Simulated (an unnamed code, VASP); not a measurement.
# Two plane-wave programs on Nb

Contents of INCAR:

```
SYSTEM = Nb
ALGO = Fast
EDIFF = 1E-7
ENCUT = 520
ISIF = 2
ISMEAR = 0
LASPH = .TRUE.
LCHARG = .FALSE.
LREAL = .FALSE.
LWAVE = .FALSE.
NBANDS = 12
NELM = 100
PREC = Accurate
SIGMA = 0.15
```

KPOINTS

```
k-points
0
G
  22 22 22
  0 0 0
```

Contents of POSCAR:

```
Nb
1.0
   -1.7565774241      1.7565774241      1.4930908105
    1.7565774241     -1.7565774241      1.4930908105
    1.7565774241      1.7565774241     -1.4930908105
Nb
1
Direct
    0.0000000000      0.0000000000      0.0000000000
```

Input for the unnamed code:

```yaml
crystal:
  lattice:
    - [-1.7565774241, 1.7565774241, 1.4930908105]
    - [1.7565774241, -1.7565774241, 1.4930908105]
    - [1.7565774241, 1.7565774241, -1.4930908105]
  atoms:
    - { symbol: Nb, position: [0.0, 0.0, 0.0] }
basis:
  ecutwfc: 420
kpoints:
  mp_grid: { grid: [22, 22, 22] }
hamiltonian:
  xc: lda
scf:
  occupations: { method: gaussian, width: 0.15 }
output:
  forces: true
  stress: true
  eigenvalues: true
```

Alike in both runs: task single point; functional LDA; k mesh 22 × 22 × 22; occupations gaussian, width 0.15 eV; no spin polarisation.

|  | VASP | unnamed code |
| --- | --- | --- |
| version | VASP 6.6.1 | unnamed code |
| potentials or method | VASP PAW LDA potentials, release 64 (Nb_sv) | scalar-relativistic, plane waves, PAW |
| plane-wave cutoff (eV) | 520 | 420 |
| valence electrons in the cell | 13 | 13 |

```csv
,VASP,unnamed code,unnamed code less VASP
gap on the k mesh at the Fermi level (eV),none,none,-
pressure (GPa),-10.1,-10.0,+0.12
"traceless stress, the component that is largest in VASP (GPa)",10.21,10.20,-0.006
```

LDA's correlation is that of Perdew and Zunger in VASP and of Perdew and Wang (1992) in the unnamed code. A gap of «none» marks a metal or a gap that the smearing closes.
